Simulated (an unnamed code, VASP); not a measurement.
## Cd2HgO3 in VASP and in the unnamed code

```xyz
6
Lattice="3.4041 0.0000 0.0000 -1.7021 2.9481 0.0000 0.0000 0.0000 8.3737" Properties=species:S:1:pos:R:3 pbc="T T T"
Cd    0.0000    1.9654    5.5517
Cd    1.7021    0.9827    2.8221
Hg    0.0000    0.0000    0.0000
O     1.7021    0.9827    6.8813
O     0.0000    0.0000    4.1869
O     0.0000    1.9654    1.4924
```

Alike in both runs: task relaxation of cell and atoms; functional PBE; k mesh 12 × 12 × 6; occupations gaussian, width 0.1 eV; no spin polarisation.

```csv
,VASP,unnamed code
version,VASP 6.6.1,unnamed code
potentials or method,"VASP PAW PBE potentials, release 64 (Cd, Hg, O), cutoff 600 eV","scalar-relativistic, plane waves, PAW"
valence electrons in the cell,54,78
```

The unnamed code gave:

| Quantity | Value |
| --- | --- |
| gap on the k mesh at the Fermi level, each at its own relaxed structure (eV) | none |
| relaxed volume (Å³/atom) | 14.01 |
| relaxed length of the cell vector where the two differ most in proportion (Å) | 3.404 |

Q: Which values does VASP return?

A: gap on the k mesh at the Fermi level, each at its own relaxed structure (eV): none; relaxed volume (Å³/atom): 14.12; relaxed length of the cell vector where the two differ most in proportion (Å): 3.413.

A gap of «none» marks a metal or a gap that the smearing closes. VASP's potentials hold 54 valence electrons a cell and the unnamed code's 78, so a difference there can come from the potentials and not from the codes.

Neither program's run includes spin-orbit coupling.

How long it took:

- unnamed code: 21 s of wall time on 1 thread of an Intel Xeon 6975P-C (Granite Rapids), started by `dft run input.yaml --threads 1 --pin off --max-ram 2560MiB --backend cpu --events-out ev --progress --plain --runs-dir out`.

Each time is that of a single run on a host shared with other jobs, which can slow it. The unnamed code's time covers its whole relaxation, of 2 steps. The unnamed code was a development build. These times show the scale of the cost.
